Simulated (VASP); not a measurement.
# NaZn2Rh (R-3m) in VASP: notebook

The runs below take NaZn2Rh through single point, with PBE, revPBE, PBEsol.

Everything below comes from runs of VASP 6.6.1. Logs are shortened: lines on timing, memory, paths and dates and some standing lists are left out, and cuts for length are marked.

**1. The cell of the first run**

Symmetry: R-3m, No. 166, trigonal system. Conventional cell: a = 3.417 Å, b = 3.417 Å, c = 17.132 Å, α = 90.00°, β = 90.00°, γ = 120.00°. Within 3.5 Å of Na (site symmetry -3m) lie 6 Zn at 2.61 Å and 6 Na at 3.42 Å and 6 Rh at 3.47 Å. Within 3.1 Å of Zn (site symmetry 3m) lie 3 Rh at 2.29 Å and 3 Na at 2.61 Å and 3 Zn at 3.04 Å. Within 3.0 Å of Rh (site symmetry -3m) lie 6 Zn at 2.29 Å.

**2. Single point, PBE, collinear spin, zero start**

INCAR

```
PREC = Accurate
ENCUT = 500
EDIFF = 1E-6
ISMEAR = -1
SIGMA = 0.0884
LREAL = F
LASPH = T
NELM = 200
ALGO = Normal
ISIF = 2
LWAVE = F
LCHARG = F
ISPIN = 2
MAGMOM = 0 0 0 0
LORBIT = 11
LMAXMIX = 4
GGA = PE
NBANDS = 35
GGA_COMPAT = F
```

KPOINTS

```
Automatic mesh
0
Gamma
  6 6 6
```

POSCAR

```
NaZn2Rh
1.0
    3.4171200000      0.0000000000      0.0000000000
   -1.7085600000      2.9593160000      0.0000000000
    0.0000000000     -1.9728730000      5.7106430000
Na Zn Rh
1 2 1
Direct
    0.0000000000      0.0000000000      0.0000000000
    0.2340000000      0.4680000000      0.7020000000
    0.7660000000      0.5320000000      0.2980000000
    0.5000000000      0.0000000000      0.5000000000
```

Potentials or basis: VASP PAW PBE potentials, release 64 (Na_pv, Zn, Rh_pv).

The run is started by

```
$ cat potpaw_PBE.64/Na_pv/POTCAR potpaw_PBE.64/Zn/POTCAR potpaw_PBE.64/Rh_pv/POTCAR > POTCAR
$ mpirun -np 1 vasp_std > vasp.out
```

OUTCAR:

```text
PREC = Accurate
   ENCUT = 500
   EDIFF = 1E-6
   ISMEAR = -1
   LREAL = F
   LASPH = T
   NELM = 200
   ISIF = 2
   ISPIN = 2
   LORBIT = 11
   GGA = PE

 ion  position               nearest neighbor table
   1  0.000  0.000  0.000-   2 2.61   3 2.61   3 2.61   3 2.61   2 2.61   2 2.61
   2  0.234  0.468  0.702-   4 2.29   4 2.29   4 2.29   1 2.61   1 2.61   1 2.61   3 3.04   3 3.04
                             3 3.04
   3  0.766  0.532  0.298-   4 2.29   4 2.29   4 2.29   1 2.61   1 2.61   1 2.61   2 3.04   2 3.04
                             2 3.04
   4  0.500  0.000  0.500-   2 2.29   2 2.29   3 2.29   3 2.29   2 2.29   3 2.29

  LATTYP: Found a trigonal (rhomboedric) cell.
 ALAT       =     6.0418268220
 COS(alpha) =     0.8400609451

  Lattice vectors:

 A1 = (   0.0000000000,  -1.9728730000,   5.7106430000)
 A2 = (   1.7085600000,   0.9864430000,   5.7106430000)
 A3 = (  -1.7085600000,   0.9864430000,   5.7106430000)

Analysis of symmetry for initial positions (statically):
=====================================================================
 Subroutine PRICEL returns:
 Original cell was already a primitive cell.

 Routine SETGRP: Setting up the symmetry group for a
 trigonal (rhombohedral) supercell.

 Subroutine GETGRP returns: Found 12 space group operations
 (whereof 12 operations were pure point group operations)
 out of a pool of 12 trial point group operations.

The static configuration has the point symmetry D_3d.

Analysis of symmetry for dynamics (positions and initial velocities):
=====================================================================
 Subroutine PRICEL returns:
 Original cell was already a primitive cell.

 Routine SETGRP: Setting up the symmetry group for a
 trigonal (rhombohedral) supercell.

 Subroutine GETGRP returns: Found 12 space group operations
 (whereof 12 operations were pure point group operations)
 out of a pool of 12 trial point group operations.

The dynamic configuration has the point symmetry D_3d.

Analysis of structural, dynamic, and magnetic symmetry:
=====================================================================
 Subroutine PRICEL returns:
 Original cell was already a primitive cell.

 Routine SETGRP: Setting up the symmetry group for a
 trigonal (rhombohedral) supercell.

 Subroutine GETGRP returns: Found 12 space group operations
 (whereof 12 operations were pure point group operations)
 out of a pool of 12 trial point group operations.

The overall configuration has the point symmetry D_3d.

 Subroutine INISYM returns: Found 12 space group operations
 (whereof 12 operations are pure point group operations),
 and found     1 'primitive' translations

----------------------------------------------------------------------------------------

                                     Primitive cell

  volume of cell :      57.7480

  direct lattice vectors                    reciprocal lattice vectors
     3.417120000  0.000000000  0.000000000     0.292644098  0.168957962  0.058370415
    -1.708560000  2.959316000  0.000000000     0.000000000  0.337915924  0.116740830
     0.000000000 -1.972873000  5.710643000     0.000000000  0.000000000  0.175111629

  length of vectors
     3.417120000  3.417122834  6.041826822     0.342920496  0.357513067  0.175111629

  position of ions in fractional coordinates (direct lattice)
     0.000000000  0.000000000  0.000000000
     0.234000000  0.468000000  0.702000000
     0.766000000  0.532000000  0.298000000
     0.500000000  1.000000000  0.500000000

  ion indices of the primitive-cell ions
   primitive index   ion index
                 1           1
                 2           2
                 3           3
                 4           4

----------------------------------------------------------------------------------------

 KPOINTS: Automatic mesh

Automatic generation of k-mesh.
 Grid dimensions read from file:
 generate k-points for:    6    6    6

 Generating k-lattice:

  Cartesian coordinates                     Fractional coordinates (reciprocal lattice)
     0.048774016  0.028159660  0.009728402     0.166666667  0.000000000 -0.000000000
     0.000000000  0.056319321  0.019456805     0.000000000  0.166666667 -0.000000000
     0.000000000  0.000000000  0.029185272     0.000000000  0.000000000  0.166666667

  Length of vectors
     0.057153416  0.059585511  0.029185272

  Shift w.r.t. Gamma in fractional coordinates (k-lattice)
     0.000000000  0.000000000  0.000000000

 Subroutine IBZKPT returns following result:
 ===========================================

 Found     32 irreducible k-points:

 Following reciprocal coordinates:
            Coordinates               Weight
  0.000000  0.000000  0.000000      1.000000
  0.166667 -0.000000  0.000000      6.000000
  0.333333 -0.000000 -0.000000      6.000000
  0.500000 -0.000000  0.000000      3.000000
  0.000000  0.166667  0.000000      6.000000
  0.166667  0.166667  0.000000     12.000000
[... 16 lines left out ...]
  0.000000  0.333333  0.166667      6.000000
  0.166667  0.333333  0.166667     12.000000
 [... further k-points ...]
   k-points           NKPTS =     32   k-points in BZ     NKDIM =     32   number of bands    NBANDS=     35
   number of dos      NEDOS =    301   number of ions     NIONS =      4
   total plane-waves  NPLWV =  37632
   dimension x,y,z NGX =    28 NGY =   28 NGZ =   48
   dimension x,y,z NGXF=    56 NGYF=   56 NGZF=   96
   ions per type =               1   2   1
   NGX,Y,Z   is equivalent  to a cutoff of  13.62, 13.62, 13.21 a.u.
   NGXF,Y,Z  is equivalent  to a cutoff of  27.24, 27.24, 26.42 a.u.
 SYSTEM =  unknown system
   PREC   = accura    normal or accurate (medium, high low for compatibility)
   ISTART =      0    job   : 0-new  1-cont  2-samecut
   ICHARG =      2    charge: 1-file 2-atom 10-const
   ISPIN  =      2    spin polarized calculation?
   LNONCOLLINEAR =      F non collinear calculations
   LSORBIT =      F    spin-orbit coupling
   LASPH  =      T    aspherical Exc in radial PAW
   ENCUT  =  500.0 eV  36.75 Ry    6.06 a.u.   6.23  6.23 11.02*2*pi/ulx,y,z
   NELM   =    200;   NELMIN=  2; NELMDL= -5     # of ELM steps
   EDIFF  = 0.1E-05   stopping-criterion for ELM
   LREAL  =      F    real-space projection
   EDIFFG = 0.1E-04   stopping-criterion for IOM
   NSW    =      0    number of steps for IOM
   IBRION =     -1    ionic relax: 0-MD 1-quasi-New 2-CG
   NFREE  =      0    steps in history (QN), initial steepest desc. (CG)
   ISIF   =      2    stress and relaxation
   ISYM   =      2    0-nonsym 1-usesym 2-fastsym
   POTIM  = 0.5000    time-step for ionic-motion
   TEBEG  =    0.0;   TEEND  =   0.0 temperature during run
   PSTRESS=    0.0 pullay stress
   NELECT =      46.0000    total number of electrons
   NUPDOWN=      -1.0000    fix difference up-down
   EMIN   =  10.00;   EMAX   =-10.00  energy-range for DOS
   EFERMI =   0.00;   METHOD = LEGACY
   ISMEAR =    -1;   SIGMA  =   0.09  broadening in eV -4-tet -1-fermi 0-gaus
   EFERMI_NEDOS =   21; number of points for ismear=-14 and -15
   IALGO  =     38    algorithm
   IMIX   =      4    mixing-type and parameters
     AMIX     =   0.40;   BMIX     =  1.00
     AMIX_MAG =   1.60;   BMIX_MAG =  1.00
  volume/ion in A,a.u.               =      14.44        97.43
  Fermi-wavevector in a.u.,A,eV,Ry     =   1.517569  2.867790 31.334450  2.303017
  Thomas-Fermi vector in A             =   2.626807
   LORBIT       =     11    0 simple, 1 ext, 2 COOP (PROOUT), +10 PAW based schemes
   GGA     = PE    functional components
   LHFCALC =     F    Hartree Fock is set to
   AEXX    =    0.0000 exact exchange contribution
   IVDW    =     0    specifies the selected vdW correction
   LEPSILON=     F    determine dielectric tensor
   LRPA    =     F    only Hartree local field effects (RPA)
 spin polarized calculation
  energy-cutoff  :      500.00
  volume of cell :       57.75
 maximum number of plane-waves:      1485
 NGX is ok and might be reduce to    28

 number of electron      46.0000003 magnetization      -0.0000026

 number of electron      46.0000003 magnetization       0.0000021

 Free energy of the ion-electron system (eV)
  ---------------------------------------------------
  ext. energy  EPLUGINS =         0.00000000
  ---------------------------------------------------
  free energy    TOTEN  =        -8.54099130 eV

  energy without entropy =       -8.50914717  energy(sigma->0) =       -8.52506923

 E-fermi :   5.3041     XC(G=0): -11.5414

 val. band max:        5.2884230969   @ k =   0.5000  -0.0000   0.0000
 cond. band min:       5.3380795260   @ k =   0.5000  -0.0000   0.1667
 fundamental gap:      0.0496564291
 Fermi energy:         5.3040717471

 spin component 1

 k-point     1 :       0.0000    0.0000    0.0000
  band No.  band energies     occupation
      1     -40.8744      1.00000
      2     -40.8744      1.00000
      3     -40.8410      1.00000
      4     -18.9215      1.00000
      5     -18.8770      1.00000
      6     -18.8770      1.00000
[... 901 lines left out ...]
     34      19.7514      0.00000
     35      22.1247      0.00000

 [... further k-points ...]

 spin component 2

 k-point     1 :       0.0000    0.0000    0.0000
  band No.  band energies     occupation
      1     -40.8744      1.00000
      2     -40.8744      1.00000
      3     -40.8410      1.00000
      4     -18.9215      1.00000
      5     -18.8770      1.00000
      6     -18.8770      1.00000
[... 901 lines left out ...]
     34      19.7514      0.00000
     35      22.1247      0.00000

 [... further k-points ...]

------------------------ aborting loop because EDIFF is reached ----------------------------------------

  FORCE on cell =-STRESS in cart. coord.  units (eV):
  Direction    XX          YY          ZZ          XY          YZ          ZX
  --------------------------------------------------------------------------------------
  -------------------------------------------------------------------------------------
  Total       14.7513736     14.7514063     11.5145900      0.0000000      0.0000087     -0.0000000
  in kB      409.2667492    409.2676543    319.4644071      0.0000000      0.0002424     -0.0000000
  external PRESSURE =     379.3329369 kB  Pullay stress =       0.0000000 kB

 VOLUME and BASIS-vectors are now :
 -----------------------------------------------------------------------------
  energy-cutoff  :      500.00
  volume of cell :       57.75
      direct lattice vectors                 reciprocal lattice vectors
     3.417120000  0.000000000  0.000000000     0.292644098  0.168957962  0.058370415
    -1.708560000  2.959316000  0.000000000     0.000000000  0.337915924  0.116740830
     0.000000000 -1.972873000  5.710643000     0.000000000  0.000000000  0.175111629

 POSITION                                       TOTAL-FORCE (eV/Angst)
 -----------------------------------------------------------------------------------
      0.00000      0.00000      0.00000        -0.000000     -0.000000      0.000000
      0.00000      0.00000      4.00887        -0.000000      0.000001      1.788275
      1.70856      0.98644      1.70177         0.000000     -0.000001     -1.788275
      1.70856     -0.98644      2.85532         0.000000      0.000000      0.000000
 -----------------------------------------------------------------------------------
    total drift:                               -0.000000      0.000000     -0.000000

  FREE ENERGIE OF THE ION-ELECTRON SYSTEM (eV)
  ---------------------------------------------------
  free  energy   TOTEN  =        -8.5409912961 eV

  energy  without entropy=       -8.5091471733  energy(sigma->0) =       -8.52506923

 total charge

# of ion       s       p       d       tot
------------------------------------------
    1        0.116   6.043   0.000   6.159
    2        0.771   0.516   9.789  11.076
    3        0.771   0.516   9.789  11.076
    4        0.386   6.277   7.580  14.243
--------------------------------------------------
tot          2.044  13.352  27.158  42.553

 magnetization (x)

# of ion       s       p       d       tot
------------------------------------------
    1       -0.000  -0.000   0.000  -0.000
    2        0.000   0.000  -0.000   0.000
    3        0.000   0.000  -0.000   0.000
    4        0.000   0.000  -0.000  -0.000
--------------------------------------------------
tot          0.000   0.000  -0.000  -0.000
```

Wall time 1.7 min (1 thread of Intel Xeon (Emerald Rapids), shared host); peak memory 0.27 GiB.

Results:

| Quantity | Value |
| --- | --- |
| Free energy | -8.5410 eV |
| Pressure | 37.9 GPa |
| Largest force | 1.788 eV/Å |
| Band gap on the k mesh | zero (filled and empty bands overlap) |
| Net moment | 0.00 μB per cell |
| Valence electrons inside the program's atomic spheres | Na 6.16; Zn 11.08; Rh 14.24 |

Forces in eV/Å, atoms in the order of the input:
```
Na   0.000  0.000  0.000
Zn   0.000  0.000  1.788
Zn   0.000  0.000 -1.788
Rh   0.000  0.000  0.000
```

Stress tensor (GPa, compression positive):
```
40.93  0.00  0.00
 0.00 40.93  0.00
 0.00  0.00 31.95
```

Levels at points of the mesh, in eV from the Fermi level:
Spin up:
| k point | band 21 | band 22 | band 23 | band 24 | band 25 | band 26 |
| --- | --- | --- | --- | --- | --- | --- |
| (0.00, 0.00, 0.00) | -2.63 | -1.41 | -1.41 | 0.35 | 9.11 | 9.17 |
| (0.50, 0.00, 0.00) | -2.43 | -1.26 | -0.37 | -0.02 | 1.81 | 2.27 |
| (0.00, 0.50, 0.00) | -2.10 | -1.46 | -1.25 | 0.05 | 1.39 | 3.84 |
| (0.00, 0.00, 0.50) | -2.60 | -1.41 | -1.41 | 3.52 | 4.26 | 7.99 |
Spin down:
| k point | band 21 | band 22 | band 23 | band 24 | band 25 | band 26 |
| --- | --- | --- | --- | --- | --- | --- |
| (0.00, 0.00, 0.00) | -2.63 | -1.41 | -1.41 | 0.35 | 9.11 | 9.17 |
| (0.50, 0.00, 0.00) | -2.43 | -1.26 | -0.37 | -0.02 | 1.81 | 2.27 |
| (0.00, 0.50, 0.00) | -2.10 | -1.46 | -1.25 | 0.05 | 1.39 | 3.84 |
| (0.00, 0.00, 0.50) | -2.60 | -1.41 | -1.41 | 3.52 | 4.26 | 7.99 |

Caveat: the stress differs along the axes, from 32 to 41 GPa; forces of over 1 eV/Å act on the atoms, so gaps and moduli don't describe the material at rest.

**3. Single point, revPBE**

INCAR

```
ALGO = Normal ; EDIFF = 1E-6
ENCUT = 500 ; GGA = RE
GGA_COMPAT = F ; ISIF = 2
ISMEAR = -1 ; LASPH = T
LCHARG = F ; LREAL = F
LWAVE = F ; NBANDS = 31
NELM = 120 ; PREC = Accurate
SIGMA = 0.0884
```

KPOINTS

```
k-points
0
Gamma
  6 6 6
```

POSCAR is that of step 2.

Potentials or basis: VASP PAW PBE potentials, release 64 (Na_pv, Zn, Rh_pv).

The run is started by

```
$ cat potpaw_PBE.64/Na_pv/POTCAR potpaw_PBE.64/Zn/POTCAR potpaw_PBE.64/Rh_pv/POTCAR > POTCAR
$ mpirun -np 1 vasp_std > vasp.out
```

Wall time 73 s (1 thread of Intel Xeon (Emerald Rapids), shared host); peak memory 0.21 GiB.

Results (log left out):

```yaml
Free_energy: -7.0803 eV
Pressure: 40.8 GPa
Largest_force: 1.868 eV/Å
Band_gap_on_the_k_mesh: zero (bands 23 and 24 overlap by 0.31 eV)
```

Forces in eV/Å, atoms in the order of the input:
```
Na   0.000  0.000  0.000
Zn   0.000  0.000  1.868
Zn   0.000  0.000 -1.868
Rh   0.000  0.000  0.000
```

Stress tensor (GPa, compression positive):
```
43.83  0.00  0.00
 0.00 43.83  0.00
 0.00  0.00 34.63
```

Levels at points of the mesh, in eV from the Fermi level:
```tsv
k point	band 19	band 20	band 21	band 22	band 23	band 24	band 25	band 26	band 27	band 28
(0.00, 0.00, 0.00)	-3.70	-2.64	-2.64	-1.43	-1.43	0.36	9.16	9.21	9.21	9.68
(0.50, 0.00, 0.00)	-3.82	-2.49	-2.44	-1.27	-0.38	-0.01	1.81	2.29	4.27	6.52
(0.00, 0.50, 0.00)	-3.78	-2.42	-2.11	-1.47	-1.26	0.05	1.41	3.85	3.93	8.02
(0.00, 0.00, 0.50)	-2.99	-2.61	-2.61	-1.42	-1.42	3.54	4.28	8.02	8.02	9.65
```

Caveat: the stress differs along the axes, from 35 to 44 GPa; the PAW data sets were made with another functional, which shifts forces and pressure a little.

(Continued in part 2 of 2.)

The gap in the log of VASP goes by the Fermi energy; the results here count the filled bands.